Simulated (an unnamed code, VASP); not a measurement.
One calculation of Te2Mo, two programs

```
Mo Te
1.0
     3.54213    0.00000    0.00000
    -1.77107    3.06758    0.00000
     0.00000    0.00000   14.17667
Mo Te
2 4
Direct
  0.33333 0.66667 0.25000
  0.66667 0.33333 0.75000
  0.66667 0.33333 0.37658
  0.66667 0.33333 0.12342
  0.33333 0.66667 0.87658
  0.33333 0.66667 0.62342
```

Alike in both runs: task single point; functional PBE; k mesh 12 × 12 × 2; occupations fermi-dirac, width 0.02 eV; no spin polarisation.

|  | VASP | unnamed code |
| --- | --- | --- |
| version | VASP 6.6.1 | unnamed code |
| potentials or method | VASP PAW PBE potentials, release 64 (Mo_sv, Te) | plane waves, PAW |
| plane-wave cutoff (eV) | 520 | 420 |
| valence electrons in the cell | 52 | 92 |

The unnamed code gave:

| Property | Result |
| --- | --- |
| gap on the k mesh at the Fermi level (eV) | 0.82 |
| pressure (GPa) | 1.9 |
| traceless stress, the component that is largest in VASP (GPa) | 0.83 |
| rms of the force components (eV/Å) | 0.094 |

Which values does VASP return?

gap on the k mesh at the Fermi level (eV): 0.82; pressure (GPa): 1.9; traceless stress, the component that is largest in VASP (GPa): 0.88; rms of the force components (eV/Å): 0.100.

Atom by atom the forces differ by 0.007 eV/Å (rms over components). VASP's potentials hold 52 valence electrons a cell and the unnamed code's 92, so a difference there can come from the potentials and not from the codes.

Spin-orbit coupling is off throughout.

Time and hardware:

|  | VASP | unnamed code |
| --- | --- | --- |
| wall time | not given | 13 s |
| run on | 1 core | 4 threads |
| processor | AMD EPYC 7R13 (Zen 3) | Intel Xeon Platinum 8259CL (Skylake/Cascade Lake) |
| launch command | `mpirun -np 1 vasp_std > vasp.out` | `dft run input.yaml --threads 4 --pin off --max-ram 7372MiB --backend cpu --events-out ev --progress --plain --runs-dir out` |

Each time is that of a single run on a shared host, so it is rough. A time includes anything else that the run computed. The unnamed code was a development build.
